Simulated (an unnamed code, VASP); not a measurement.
# Si in VASP and in the unnamed code

INCAR

```
SYSTEM = Si
PREC = Accurate ; ENCUT = 600
EDIFF = 1E-6 ; ISMEAR = 0
SIGMA = 0.1 ; LREAL = .FALSE.
LASPH = .TRUE. ; NELM = 60
ALGO = Normal ; ISIF = 3
LWAVE = .FALSE. ; LCHARG = .FALSE.
GGA = PE ; IBRION = 2
NSW = 100 ; EDIFFG = -0.01
```

Contents of KPOINTS:

```
Automatic mesh
0
G
  8 8 8
  0 0 0
```

POSCAR

```
Si
1.0
   -3.9633268130      3.9633268130      3.9633268130
    3.9633268130     -3.9633268130      3.9633268130
    3.9633268130      3.9633268130     -3.9633268130
Si
12
Direct
    0.2559153632      0.0541264846      0.5880742446
    0.7982111214      0.2440846368      0.8321588814
    0.6678411186      0.9119257554      0.9660522400
    0.4458735154      0.7017888786      0.5339477600
    0.2440846368      0.8321588814      0.7982111214
    0.8321588814      0.7982111214      0.2440846368
    0.7017888786      0.5339477600      0.4458735154
    0.5880742446      0.2559153632      0.0541264846
    0.5339477600      0.4458735154      0.7017888786
    0.9119257554      0.9660522400      0.6678411186
    0.0541264846      0.5880742446      0.2559153632
    0.9660522400      0.6678411186      0.9119257554
```

Input for the unnamed code:

```yaml
crystal:
  lattice:
    - [-3.963326813, 3.963326813, 3.963326813]
    - [3.963326813, -3.963326813, 3.963326813]
    - [3.963326813, 3.963326813, -3.963326813]
  atoms:
    - { symbol: Si, position: [0.2559153632, 0.0541264846, 0.5880742446] }
    - { symbol: Si, position: [0.7982111214, 0.2440846368, 0.8321588814] }
    - { symbol: Si, position: [0.6678411186, 0.9119257554, 0.96605224] }
    - { symbol: Si, position: [0.4458735154, 0.7017888786, 0.53394776] }
    - { symbol: Si, position: [0.2440846368, 0.8321588814, 0.7982111214] }
    - { symbol: Si, position: [0.8321588814, 0.7982111214, 0.2440846368] }
    - { symbol: Si, position: [0.7017888786, 0.53394776, 0.4458735154] }
    - { symbol: Si, position: [0.5880742446, 0.2559153632, 0.0541264846] }
    - { symbol: Si, position: [0.53394776, 0.4458735154, 0.7017888786] }
    - { symbol: Si, position: [0.9119257554, 0.96605224, 0.6678411186] }
    - { symbol: Si, position: [0.0541264846, 0.5880742446, 0.2559153632] }
    - { symbol: Si, position: [0.96605224, 0.6678411186, 0.9119257554] }
basis:
  ecutwfc: 420
kpoints:
  mp_grid: { grid: [8, 8, 8] }
hamiltonian:
  xc: pbe
scf:
  occupations: { method: gaussian, width: 0.1 }
output:
  forces: true
  stress: true
  eigenvalues: true
  write_density: true
  write_potential: true
  elf: true
  volumetric_format: npy
relax:
  adjacent_minimum: "off"
  f_tol: 0.01
  max_steps: 80
  cell: { stress_tol: 0.05 }
```

Alike in both runs: task relaxation of cell and atoms; functional PBE; k mesh 8 × 8 × 8; occupations gaussian, width 0.1 eV; no spin polarisation.

|  | VASP | unnamed code |
| --- | --- | --- |
| version | VASP 6.6.1 | unnamed code |
| potentials or method | VASP PAW PBE potentials, release 64 (Si) | scalar-relativistic, plane waves, PAW |
| plane-wave cutoff (eV) | 600 | 420 |
| valence electrons in the cell | 48 | 48 |

The unnamed code gave:

| Quantity | Value |
| --- | --- |
| gap on the k mesh at the Fermi level, each at its own relaxed structure (eV) | none |
| relaxed volume (Å³/atom) | 20.63 |
| relaxed length of the cell vector where the two differ most in proportion (Å) | 6.851 |

Task: Which values does VASP return?

Result: gap on the k mesh at the Fermi level, each at its own relaxed structure (eV): none; relaxed volume (Å³/atom): 20.64; relaxed length of the cell vector where the two differ most in proportion (Å): 6.852.

A gap of «none» marks a metal or a gap that the smearing closes.

How long it took:

- unnamed code: 142 s of wall time on 1 thread of an Arm Neoverse V1, started by `dft run input.yaml --threads 1 --pin off --max-ram 2560MiB --backend cpu --events-out ev --progress --plain --runs-dir out`.

Each time is that of a single run on a host shared with other jobs, which can slow it. The unnamed code's time covers its whole relaxation, of 4 steps. The unnamed code was a development build. These times show the scale of the cost.
